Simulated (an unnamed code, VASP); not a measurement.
Rb2Ag3 in VASP and in the unnamed code

The input INCAR:

```
PREC = Accurate ; ENCUT = 630
EDIFF = 1E-7 ; ISMEAR = 0
SIGMA = 0.1 ; LREAL = False
LASPH = True ; NELM = 120
ALGO = Normal ; ISIF = 3
LWAVE = False ; LCHARG = False
GGA = PE ; IBRION = 2
NSW = 90 ; EDIFFG = -0.04
GGA_COMPAT = False ; NELMIN = 4
```

Contents of KPOINTS:

```
regular mesh
0
Gamma
  4 4 4
```

Contents of POSCAR:

```
Rb2Ag3
1.0
    5.5604900900      0.0000000000      0.0000000000
    0.0000000000      5.5604900900      0.0000000000
    0.0000000000      0.0000000000      5.5604900900
Rb Ag
2 3
Direct
    0.0000000000      0.0000000000      0.0000000000
    0.5000000000      0.5000000000      0.5000000000
    0.5000000000      0.0000000000      0.0000000000
    0.0000000000      0.5000000000      0.0000000000
    0.0000000000      0.0000000000      0.5000000000
```

Input for the unnamed code:

```yaml
crystal:
  lattice:
    - [5.56049009, 0.0, 0.0]
    - [0.0, 5.56049009, 0.0]
    - [0.0, 0.0, 5.56049009]
  atoms:
    - { symbol: Rb, position: [0.0, 0.0, 0.0] }
    - { symbol: Rb, position: [0.5, 0.5, 0.5] }
    - { symbol: Ag, position: [0.5, 0.0, 0.0] }
    - { symbol: Ag, position: [0.0, 0.5, 0.0] }
    - { symbol: Ag, position: [0.0, 0.0, 0.5] }
basis:
  ecutwfc: 420
kpoints:
  mp_grid: { grid: [4, 4, 4] }
hamiltonian:
  xc: pbe
scf:
  occupations: { method: gaussian, width: 0.1 }
  lower_state_search: "off"
output:
  forces: true
  stress: true
  eigenvalues: true
relax:
  adjacent_minimum: "off"
  f_tol: 0.04
  max_steps: 70
  cell: { stress_tol: 0.4 }
```

Alike in both runs: task relaxation of cell and atoms; functional PBE; k mesh 4 × 4 × 4; occupations gaussian, width 0.1 eV; no spin polarisation.

|  | VASP | unnamed code |
| --- | --- | --- |
| version | VASP 6.6.1 | unnamed code |
| potentials or method | VASP PAW PBE potentials, release 64 (Rb_sv, Ag_sv_GW) | scalar-relativistic, plane waves, PAW |
| plane-wave cutoff (eV) | 630 | 420 |
| valence electrons in the cell | 75 | 75 |

VASP gave:

```
gap on the k mesh at the Fermi level, each at its own relaxed structure (eV)  : none
relaxed volume (Å³/atom)                                                      : 47.83
relaxed length of the cell vector where the two differ most in proportion (Å) : 6.207
```

Estimate the unnamed code's values.

gap on the k mesh at the Fermi level, each at its own relaxed structure (eV): none; relaxed volume (Å³/atom): 54.11; relaxed length of the cell vector where the two differ most in proportion (Å): 6.468.

A gap of «none» marks a metal or a gap that the smearing closes. One of these differences is far larger than is usual between the two programs; its cause wasn't traced.

Noted on VASP's run: the volume moved by over 15 %.

How long it took:

- unnamed code: 38 s of wall time on 1 thread of an Arm Neoverse V2, started by `dft run input.yaml --threads 1 --pin off --max-ram 2048MiB --backend cpu --events-out ev --progress --plain --runs-dir out`.

Each run was timed once on a shared host, so it is rough. The unnamed code's time covers its whole relaxation, of 8 steps. The unnamed code was a development build. These times show the scale of the cost.
